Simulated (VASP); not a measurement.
Set up this calculation in VASP 6.6.1, as the native input.

- Task: single point
- Functional: PBE
- Dispersion: D3(BJ)
- Potentials or basis: VASP PAW PBE potentials, release 64 (H)
- Cutoff: 520 eV
- k mesh: 3 × 3 × 1
- Occupations: gaussian, width 0.05 eV
- Spin: no spin polarisation
- Dipole correction: yes
- Further INCAR settings: ALGO = Normal; EDIFF = 1e-07; NBANDS = 8

The structure of H2 lies in POSCAR:

```
H
1.0
    6.3931260417      0.0000000000      0.0000000000
    0.0000000000      5.2085710379      0.0000000000
    0.0000000000      0.0000000000     24.4593778220
H
2
Direct
    0.2514069461      0.7794119207      0.6585756590
    0.2525275281      0.6508386037      0.6738762394
```

These files were run (other wordings do the same):

INCAR

```
SYSTEM = H
ALGO = Normal
DIPOL = 0.5 0.5 0.666
EDIFF = 1E-7
ENCUT = 520
GGA = PE
IDIPOL = 3
ISIF = 2
ISMEAR = 0
IVDW = 12
LASPH = .True.
LCHARG = .False.
LDIPOL = .True.
LREAL = .False.
LWAVE = .False.
NBANDS = 8
NELM = 60
PREC = Accurate
SIGMA = 0.05
```

KPOINTS

```
k-points
0
Gamma
  3 3 1
  0 0 0
```

Potentials or basis: VASP PAW PBE potentials, release 64 (H).

Command:

```sh
$ cat potpaw_PBE.64/H/POTCAR > POTCAR
$ mpirun -np 1 vasp_std > vasp.out
```

It gave:

```yaml
Largest_force: 0.558 eV/Å
Gap_between_the_frontier_levels: 9.96 eV (least direct gap 9.98 eV)
Dispersion_energy_per_atom: -0.002 eV
```

It took 120 s on 1 thread of Intel Xeon 8259CL, on a shared host, peak memory 0.65 GiB.
